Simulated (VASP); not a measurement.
# LiGeN (R3m) in VASP: single point with PBE

Aim: the single point of LiGeN with PBE.

Everything below comes from runs of VASP 6.6.1. Logs are shortened: lines on timing, memory, paths and dates and some standing lists are left out, and cuts for length are marked.

## Step 1: The cell of the first run

Symmetry: R3m, No. 160, trigonal system. Conventional cell: a = 3.007 Å, b = 3.007 Å, c = 14.447 Å, α = 90.00°, β = 90.00°, γ = 120.00°. Within 3.1 Å of Li (site symmetry 3m) lie 3 N at 2.16 Å and 6 Ge at 2.88 to 3.06 Å and 6 Li at 3.01 Å. Within 2.7 Å of Ge (site symmetry 3m) lie 3 N at 2.01 Å. N (site symmetry 3m) has 3 Ge at 2.01 Å and 3 Li at 2.16 Å within 2.7 Å.

## Step 2: Single point, PBE

Input file INCAR:

```
SYSTEM = LiGeN
PREC = Accurate
ENCUT = 750
EDIFF = 1E-6
ISMEAR = 0
SIGMA = 0.15
LREAL = .FALSE.
LASPH = .TRUE.
NELM = 120
ALGO = Normal
ISIF = 2
LWAVE = .FALSE.
LCHARG = .FALSE.
GGA = PE
NBANDS = 18
GGA_COMPAT = .FALSE.
```

Input file KPOINTS:

```
regular mesh
0
G
  5 5 5
  0 0 0
```

Input file POSCAR:

```
LiGeN
1.0
    1.5036524877      0.8681341685      4.8157447948
   -1.5036524877      0.8681341685      4.8157447948
    0.0000000000     -1.7362683371      4.8157447948
Li Ge N
1 1 1
Direct
   -0.0035199207     -0.0035199207     -0.0035199207
    0.4889570109      0.4889570109      0.4889570109
    0.7525629098      0.7525629098      0.7525629098
```

Potentials or basis: VASP PAW PBE potentials, release 64 (Li_sv, Ge_d, N).

Launch:

```sh
> cat potpaw_PBE.64/Li_sv/POTCAR potpaw_PBE.64/Ge_d/POTCAR potpaw_PBE.64/N/POTCAR > POTCAR
> mpirun -np 1 vasp_std > vasp.out
```

OUTCAR:

```text
SYSTEM = LiGeN
   PREC = Accurate
   ENCUT = 750
   EDIFF = 1E-6
   ISMEAR = 0
   LREAL = .FALSE.
   LASPH = .TRUE.
   NELM = 120
   ISIF = 2
   GGA = PE

 ion  position               nearest neighbor table
   1  0.996  0.996  0.996-   3 2.16   3 2.16   3 2.16
   2  0.489  0.489  0.489-   3 2.01   3 2.01   3 2.01
   3  0.753  0.753  0.753-   2 2.01   2 2.01   2 2.01   1 2.16   1 2.16   1 2.16

  LATTYP: Found a trigonal (rhomboedric) cell.
 ALAT       =     5.1191821287
 COS(alpha) =     0.8274464940

  Lattice vectors:

 A1 = (   1.5036524877,   0.8681341685,   4.8157447948)
 A2 = (  -1.5036524877,   0.8681341685,   4.8157447948)
 A3 = (   0.0000000000,  -1.7362683371,   4.8157447948)

Analysis of symmetry for initial positions (statically):
=====================================================================
 Subroutine PRICEL returns:
 Original cell was already a primitive cell.

 Routine SETGRP: Setting up the symmetry group for a
 trigonal (rhombohedral) supercell.

 Subroutine GETGRP returns: Found  6 space group operations
 (whereof  6 operations were pure point group operations)
 out of a pool of 12 trial point group operations.

The static configuration has the point symmetry C_3v.

Analysis of symmetry for dynamics (positions and initial velocities):
=====================================================================
 Subroutine PRICEL returns:
 Original cell was already a primitive cell.

 Routine SETGRP: Setting up the symmetry group for a
 trigonal (rhombohedral) supercell.

 Subroutine GETGRP returns: Found  6 space group operations
 (whereof  6 operations were pure point group operations)
 out of a pool of 12 trial point group operations.

The dynamic configuration has the point symmetry C_3v.

 Subroutine INISYM returns: Found  6 space group operations
 (whereof  6 operations are pure point group operations),
 and found     1 'primitive' translations

----------------------------------------------------------------------------------------

                                     Primitive cell

  volume of cell :      37.7180

  direct lattice vectors                    reciprocal lattice vectors
     1.503652488  0.868134169  4.815744795     0.332523641  0.191982614  0.069217400
    -1.503652488  0.868134169  4.815744795    -0.332523641  0.191982614  0.069217400
     0.000000000 -1.736268337  4.815744795     0.000000000 -0.383965227  0.069217400

  length of vectors
     5.119182129  5.119182129  5.119182129     0.390154257  0.390154257  0.390154257

  position of ions in fractional coordinates (direct lattice)
     0.996480079  0.996480079  0.996480079
     0.488957011  0.488957011  0.488957011
     0.752562910  0.752562910  0.752562910

  ion indices of the primitive-cell ions
   primitive index   ion index
                 1           1
                 2           2
                 3           3

----------------------------------------------------------------------------------------

 KPOINTS: regular mesh

Automatic generation of k-mesh.
 Grid dimensions read from file:
 generate k-points for:    5    5    5

 Generating k-lattice:

  Cartesian coordinates                     Fractional coordinates (reciprocal lattice)
     0.066504728  0.038396523  0.013843480     0.200000000  0.000000000  0.000000000
    -0.066504728  0.038396523  0.013843480     0.000000000  0.200000000  0.000000000
     0.000000000 -0.076793045  0.013843480     0.000000000  0.000000000  0.200000000

  Length of vectors
     0.078030851  0.078030851  0.078030851

  Shift w.r.t. Gamma in fractional coordinates (k-lattice)
     0.000000000  0.000000000  0.000000000

 Subroutine IBZKPT returns following result:
 ===========================================

 Found     19 irreducible k-points:

 Following reciprocal coordinates:
            Coordinates               Weight
  0.000000  0.000000  0.000000      1.000000
  0.200000  0.000000  0.000000      6.000000
  0.400000  0.000000  0.000000      6.000000
  0.200000  0.200000  0.000000      6.000000
  0.400000  0.200000  0.000000     12.000000
 -0.400000  0.200000 -0.000000     12.000000
[... 11 lines left out ...]
  0.400000  0.400000  0.400000      2.000000
 -0.400000  0.400000  0.400000      6.000000
   k-points           NKPTS =     19   k-points in BZ     NKDIM =     19   number of bands    NBANDS=     18
   number of dos      NEDOS =    301   number of ions     NIONS =      3
   total plane-waves  NPLWV = 110592
   dimension x,y,z NGX =    48 NGY =   48 NGZ =   48
   dimension x,y,z NGXF=    96 NGYF=   96 NGZF=   96
   ions per type =               1   1   1
   NGX,Y,Z   is equivalent  to a cutoff of  15.59, 15.59, 15.59 a.u.
   NGXF,Y,Z  is equivalent  to a cutoff of  31.18, 31.18, 31.18 a.u.
 SYSTEM =  LiGeN
   PREC   = accura    normal or accurate (medium, high low for compatibility)
   ISTART =      0    job   : 0-new  1-cont  2-samecut
   ICHARG =      2    charge: 1-file 2-atom 10-const
   ISPIN  =      1    spin polarized calculation?
   LNONCOLLINEAR =      F non collinear calculations
   LSORBIT =      F    spin-orbit coupling
   LASPH  =      T    aspherical Exc in radial PAW
   ENCUT  =  750.0 eV  55.12 Ry    7.42 a.u.  11.43 11.43 11.43*2*pi/ulx,y,z
   NELM   =    120;   NELMIN=  2; NELMDL= -5     # of ELM steps
   EDIFF  = 0.1E-05   stopping-criterion for ELM
   LREAL  =      F    real-space projection
   EDIFFG = 0.1E-04   stopping-criterion for IOM
   NSW    =      0    number of steps for IOM
   IBRION =     -1    ionic relax: 0-MD 1-quasi-New 2-CG
   NFREE  =      0    steps in history (QN), initial steepest desc. (CG)
   ISIF   =      2    stress and relaxation
   ISYM   =      2    0-nonsym 1-usesym 2-fastsym
   POTIM  = 0.5000    time-step for ionic-motion
   TEBEG  =    0.0;   TEEND  =   0.0 temperature during run
   PSTRESS=    0.0 pullay stress
   NELECT =      22.0000    total number of electrons
   NUPDOWN=      -1.0000    fix difference up-down
   EMIN   =  10.00;   EMAX   =-10.00  energy-range for DOS
   EFERMI =   0.00;   METHOD = LEGACY
   ISMEAR =     0;   SIGMA  =   0.15  broadening in eV -4-tet -1-fermi 0-gaus
   EFERMI_NEDOS =   21; number of points for ismear=-14 and -15
   IALGO  =     38    algorithm
   IMIX   =      4    mixing-type and parameters
     AMIX     =   0.40;   BMIX     =  1.00
     AMIX_MAG =   1.60;   BMIX_MAG =  1.00
  volume/ion in A,a.u.               =      12.57        84.84
  Fermi-wavevector in a.u.,A,eV,Ry     =   1.367832  2.584827 25.456010  1.870964
  Thomas-Fermi vector in A             =   2.493850
   LORBIT       =      0    0 simple, 1 ext, 2 COOP (PROOUT), +10 PAW based schemes
   GGA     = PE    functional components
   LHFCALC =     F    Hartree Fock is set to
   AEXX    =    0.0000 exact exchange contribution
   IVDW    =     0    specifies the selected vdW correction
   LEPSILON=     F    determine dielectric tensor
   LRPA    =     F    only Hartree local field effects (RPA)
 non-spin polarized calculation
 Gauss-broadening in eV      SIGMA  =   0.15
  energy-cutoff  :      750.00
  volume of cell :       37.72
 maximum number of plane-waves:      1786
 NGX is ok and might be reduce to    48
   NGX = 23   NGY = 23   NGZ = 23

 number of electron      22.0000001 magnetization

 Free energy of the ion-electron system (eV)
  ---------------------------------------------------
  ext. energy  EPLUGINS =         0.00000000
  ---------------------------------------------------
  free energy    TOTEN  =       -15.60301221 eV

  energy without entropy =      -15.60301221  energy(sigma->0) =      -15.60301221

 E-fermi :   5.2772     XC(G=0): -10.2893

 val. band max:        4.4162708653   @ k =  -0.4000   0.4000   0.4000
 cond. band min:       6.3829866218   @ k =   0.4000   0.4000   0.0000
 fundamental gap:      1.9667157566
 Fermi energy:         5.2771734415

 k-point     1 :       0.0000    0.0000    0.0000
  band No.  band energies     occupation
      1     -40.8215      2.00000
      2     -19.4875      2.00000
      3     -19.4875      2.00000
      4     -19.3813      2.00000
      5     -19.3459      2.00000
      6     -19.3459      2.00000
[... 10 lines left out ...]
     17      19.2199      0.00000
     18      19.2199      0.00000

 k-point     2 :       0.2000    0.0000    0.0000
  band No.  band energies     occupation
      1     -40.8159      2.00000
      2     -19.5077      2.00000
      3     -19.4546      2.00000
      4     -19.3749      2.00000
      5     -19.3515      2.00000
      6     -19.3507      2.00000
[... 10 lines left out ...]
     17      17.8103      0.00000
     18      18.0580      0.00000

 k-point     3 :       0.4000    0.0000    0.0000
  band No.  band energies     occupation
      1     -40.8068      2.00000
      2     -19.5457      2.00000
      3     -19.4089      2.00000
      4     -19.4028      2.00000
      5     -19.3564      2.00000
      6     -19.3119      2.00000
[... 10 lines left out ...]
     17      16.6935      0.00000
     18      18.3476      0.00000

 k-point     4 :       0.2000    0.2000    0.0000
  band No.  band energies     occupation
      1     -40.8159      2.00000
      2     -19.5077      2.00000
      3     -19.4546      2.00000
      4     -19.3749      2.00000
      5     -19.3515      2.00000
      6     -19.3506      2.00000
[... 270 lines left out ...]
      4     -19.4027      2.00000
      5     -19.3563      2.00000
      6     -19.3116      2.00000
[... 10 lines left out ...]
     17      15.4800      0.00000
     18      17.1214      0.00000

 k-point    18 :       0.4000    0.4000    0.4000
  band No.  band energies     occupation
      1     -40.8214      2.00000
      2     -19.4875      2.00000
      3     -19.4875      2.00000
      4     -19.3810      2.00000
      5     -19.3458      2.00000
      6     -19.3458      2.00000
[... 10 lines left out ...]
     17      18.6874      0.00000
     18      18.7024      0.00000

 k-point    19 :      -0.4000    0.4000    0.4000
  band No.  band energies     occupation
      1     -40.8158      2.00000
      2     -19.5077      2.00000
      3     -19.4546      2.00000
      4     -19.3749      2.00000
      5     -19.3512      2.00000
      6     -19.3506      2.00000
[... 10 lines left out ...]
     17      16.7402      0.00000
     18      17.5101      0.00000

------------------------ aborting loop because EDIFF is reached ----------------------------------------

  FORCE on cell =-STRESS in cart. coord.  units (eV):
  Direction    XX          YY          ZZ          XY          YZ          ZX
  --------------------------------------------------------------------------------------
  -------------------------------------------------------------------------------------
  Total        0.0162929      0.0162929      0.0220285      0.0000000     -0.0000000      0.0000000
  in kB        0.6920865      0.6920865      0.9357197      0.0000000     -0.0000000      0.0000000
  external PRESSURE =       0.7732976 kB  Pullay stress =       0.0000000 kB

 VOLUME and BASIS-vectors are now :
 -----------------------------------------------------------------------------
  energy-cutoff  :      750.00
  volume of cell :       37.72
      direct lattice vectors                 reciprocal lattice vectors
     1.503652488  0.868134169  4.815744795     0.332523641  0.191982614  0.069217400
    -1.503652488  0.868134169  4.815744795    -0.332523641  0.191982614  0.069217400
     0.000000000 -1.736268337  4.815744795     0.000000000 -0.383965227  0.069217400

 POSITION                                       TOTAL-FORCE (eV/Angst)
 -----------------------------------------------------------------------------------
      0.00000     -0.00000     14.39638         0.000000     -0.000000      0.002496
      0.00000     -0.00000      7.06408         0.000000     -0.000000      0.003417
      0.00000     -0.00000     10.87245         0.000000      0.000000     -0.005913
 -----------------------------------------------------------------------------------
    total drift:                                0.000000      0.000000     -0.000102

  FREE ENERGIE OF THE ION-ELECTRON SYSTEM (eV)
  ---------------------------------------------------
  free  energy   TOTEN  =       -15.6030122107 eV

  energy  without entropy=      -15.6030122107  energy(sigma->0) =      -15.60301221
```

It took 60 s on 1 thread of Intel Xeon 8481C, shared host; peak memory 0.31 GiB.

Results:

```yaml
Free_energy: -15.6030 eV
Pressure: 0.1 GPa
Largest_force: 0.006 eV/Å
Band_gap_on_the_k_mesh: 1.97 eV (least direct gap 2.38 eV)
```

Forces on the atoms (eV/Å):
```
Li   0.000  0.000  0.002
Ge   0.000  0.000  0.003
N    0.000  0.000 -0.006
```

Levels at points of the mesh, in eV from the valence-band top:
```
           k point  band 8  band 9  band 10  band 11  band 12  band 13  band 14  band 15
(0.00, 0.00, 0.00)   -6.92   -2.35    -0.96    -0.96     3.58     7.24     8.39     8.39
```

Caveat: the k points lie up to 0.49 Å⁻¹ apart.
